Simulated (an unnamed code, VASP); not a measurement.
# One calculation of NaI, two programs

INCAR

```
SYSTEM = NaI
  ALGO = Normal
  EDIFF = 1E-7
  ENCUT = 520
  GGA_COMPAT = .FALSE.
  ISIF = 2
  ISMEAR = 0
  LASPH = .TRUE.
  LCHARG = .FALSE.
  LNONCOLLINEAR = .TRUE.
  LORBIT = 11
  LORBMOM = .TRUE.
  LREAL = .FALSE.
  LSORBIT = .TRUE.
  LWAVE = .FALSE.
  MAGMOM = 0 0 0 0 0 0
  NBANDS = 26
  NELM = 150
  PREC = Accurate
  SIGMA = 0.01
```

File KPOINTS:

```
k-points
0
G
  6 6 6
  0 0 0
```

POSCAR

```
NaI
1.0
    0.0000000000      3.1310871851      3.1310871851
    3.1310871851      0.0000000000      3.1310871851
    3.1310871851      3.1310871851      0.0000000000
Na I
1 1
Direct
   -0.0015968894     -0.0015968894     -0.0015968894
    0.5000000000      0.5000000000      0.5000000000
```

Input for the unnamed code:

```yaml
crystal:
  lattice:
    - [0.0, 3.13108718507, 3.13108718507]
    - [3.13108718507, 0.0, 3.13108718507]
    - [3.13108718507, 3.13108718507, 0.0]
  atoms:
    - { symbol: Na, position: [-0.00159688942, -0.00159688942, -0.00159688942] }
    - { symbol: I, position: [0.5, 0.5, 0.5] }
kpoints:
  mp_grid: { grid: [6, 6, 6] }
scf:
  occupations: { method: fixed }
  convergence: { dr2_threshold: 1.0e-10 }
hamiltonian:
  xc: lda
  pseudopotentials: { kind: all_electron, lapw: { basis_error: 0.0005 } }
magnetization:
  noncollinear: true
  spin_orbit: true
output:
  forces: true
  stress: true
  eigenstates:
    kpoints:
      - [0.0, 0.0, 0.0]
      - [0.0, -0.5, -0.5]
      - [-0.5, 0.0, -0.5]
      - [-0.5, -0.5, 0.0]
      - [-0.5, 0.0, 0.0]
      - [0.0, -0.5, 0.0]
      - [0.0, 0.0, -0.5]
      - [-0.5, -0.5, -0.5]
  eigenvalues: true
```

Change from the starting cell: atom 1 moved by [-0.01, -0.01, -0.01] A.

Alike in both runs: task single point; functional LDA; k mesh 6 × 6 × 6; non-collinear spin, spin-orbit coupling.

|  | VASP | unnamed code |
| --- | --- | --- |
| version | VASP 6.6.1 | unnamed code |
| potentials or method | VASP PAW LDA potentials, release 64 (Na_pv, I), cutoff 520 eV | all-electron LAPW |
| occupations | gaussian, width 0.01 eV | fixed |

|  | VASP | unnamed code | unnamed code less VASP |
| --- | --- | --- | --- |
| pressure (GPa) | 0.1 | 0.0 | -0.04 |
| rms of the force components (eV/Å) | 0.012 | 0.012 | -0.0001 |

LDA's correlation is that of Perdew and Zunger in VASP and of Perdew and Wang (1992) in the unnamed code. Atom by atom the forces differ by 0.000 eV/Å (rms over components). The unnamed code ran all-electron here, and VASP with PAW potentials.

Run times:

|  | unnamed code | VASP |
| --- | --- | --- |
| wall time | 47 s | not given |
| run on | 1 thread | 1 core |
| processor | Arm Neoverse V2 | Intel Xeon Platinum 8488C (Sapphire Rapids) |
| launch command | `dft run input.yaml --threads 1 --pin off --max-ram 3072MiB --backend cpu --events-out ev --progress --plain --runs-dir out` | `mpirun -np 1 vasp_ncl > vasp.out` |

Each run was timed once on a host shared with other jobs, which can slow it. A time includes anything else that the run computed. The unnamed code was a development build. These times show the scale of the cost.
